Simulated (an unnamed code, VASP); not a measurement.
**CuI: VASP beside the unnamed code**

```
Cu I
1.0
     0.00000    2.93080    2.93080
     2.93080    0.00000    2.93080
     2.93080    2.93080    0.00000
Cu I
1 1
Direct
  0.00000 0.00000 0.00000
  0.25000 0.25000 0.25000
```

Alike in both runs: functional LDA; k mesh 8 × 8 × 8; occupations gaussian, width 0.02 eV; no spin polarisation.

The unnamed code relaxed the structure, and its values are those at the end. VASP's run is a single point on that final structure, the one shown.

```csv
,VASP,unnamed code
version,VASP 6.6.1,unnamed code
potentials or method,"VASP PAW LDA potentials, release 64 (Cu, I), cutoff 600 eV","scalar-relativistic, plane waves, PAW"
valence electrons in the cell,18,36
```

```tsv
	VASP	unnamed code	unnamed code less VASP
gap on the k mesh at the Fermi level (eV)	1.29	1.22	-0.062
least direct gap on the mesh (eV)	1.29	1.22	-0.062
pressure (GPa)	0.2	0.0	-0.26
```

LDA's correlation is that of Perdew and Zunger in VASP and of Perdew and Wang (1992) in the unnamed code. VASP's potentials hold 18 valence electrons a cell and the unnamed code's 36, so a difference there can come from the potentials and not from the codes.

Spin-orbit coupling is off throughout.

Time and hardware:

|  | VASP | unnamed code |
| --- | --- | --- |
| wall time | not given | 5.5 s |
| run on | 1 core | 2 threads |
| processor | Intel Xeon 6975P-C (Granite Rapids) | AMD EPYC 7R13 (Zen 3) |
| launch command | `mpirun -np 1 vasp_std > vasp.out` | `dft run input.yaml --threads 2 --pin off --max-ram 32768MiB --backend cpu --events-out ev --progress --plain --runs-dir out` |

Each time is that of a single run on a host shared with other jobs, which can slow it. The unnamed code's time covers its whole relaxation, of 4 steps. The unnamed code was a development build. These times show the scale of the cost.
